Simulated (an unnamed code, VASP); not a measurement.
**Ag: VASP beside the unnamed code**

Contents of POSCAR:

```
Ag
1.0
    2.8904005511      0.0000000000      0.0000000000
   -1.4452002756      2.5031603044      0.0000000000
    0.0000000000      0.0000000000      4.7252623344
Ag
2
Direct
    0.6666666667      0.3333333333      0.7500000000
    0.3333333333      0.6666666667      0.2500000000
```

File INCAR.step1:

```
SYSTEM = Ag
PREC = Accurate ; ENCUT = 520
EDIFF = 1E-5 ; ISMEAR = -1
SIGMA = 0.05 ; LREAL = .FALSE.
LASPH = .TRUE. ; NELM = 60
ALGO = Normal ; ISIF = 2
LWAVE = .TRUE. ; LCHARG = .FALSE.
GGA = PE ; NBANDS = 18
```

Contents of INCAR.step2:

```
SYSTEM = Ag
PREC = Accurate ; ENCUT = 520
EDIFF = 1E-7 ; ISMEAR = -1
SIGMA = 0.05 ; LREAL = .FALSE.
LASPH = .TRUE. ; NELM = 60
ALGO = Normal ; ISIF = 2
LWAVE = .FALSE. ; LCHARG = .FALSE.
GGA = PE ; LHFCALC = .TRUE.
AEXX = 0.25 ; PRECFOCK = Normal
ISTART = 1 ; NBANDS = 18
```

KPOINTS

```
regular mesh
0
G
  6 6 4
  0 0 0
```

input.yaml

```yaml
crystal:
  lattice:
    - [2.8904005511, 0.0, 0.0]
    - [-1.4452002756, 2.5031603044, 0.0]
    - [0.0, 0.0, 4.7252623344]
  atoms:
    - { symbol: Ag, position: [0.6666666667, 0.3333333333, 0.75] }
    - { symbol: Ag, position: [0.3333333333, 0.6666666667, 0.25] }
hamiltonian:
  xc: pbe0
  pseudopotentials: { kind: paw }
kpoints:
  mp_grid: { grid: [6, 6, 4] }
scf:
  occupations: { method: fermi_dirac, width: 0.05 }
output:
  forces: true
  stress: true
  eigenvalues: true
```

Alike in both runs: task single point; functional PBE0; k mesh 6 × 6 × 4; occupations fermi-dirac, width 0.05 eV; no spin polarisation.

|  | VASP | unnamed code |
| --- | --- | --- |
| version | VASP 6.6.1 | unnamed code |
| potentials or method | VASP PAW PBE potentials, release 64 (Ag) | unnamed-code PAW |
| plane-wave cutoff (eV) | 520 | 420 |
| valence electrons in the cell | 22 | 38 |

VASP gave:

- gap on the k mesh at the Fermi level (eV): none
- pressure (GPa): 4.4
- traceless stress, the component that is largest in VASP (GPa): -2.25

Q: What did the unnamed code give for the same quantities?

A: gap on the k mesh at the Fermi level (eV): none; pressure (GPa): 4.5; traceless stress, the component that is largest in VASP (GPa): -2.22.

A gap of «none» marks a metal or a gap that the smearing closes. VASP's potentials hold 22 valence electrons a cell and the unnamed code's 38, so a difference there can come from the potentials and not from the codes.

The k mesh is coarse, so the values compare programs but aren't converged.

How long it took:

|  | VASP | unnamed code |
| --- | --- | --- |
| wall time | not given | 7.7 s |
| run on | 1 core | 2 threads |
| processor | Intel Xeon Platinum 8259CL (Skylake/Cascade Lake) | AMD EPYC 7R13 (Zen 3) |
| GPUs | none | 1 NVIDIA H100 GPU |
| launch command | `mpirun -np 1 vasp_std > vasp.out` | not recorded |

Each run was timed once on a shared host, so it is rough. A time includes anything else that the run computed. The unnamed code was a development build.
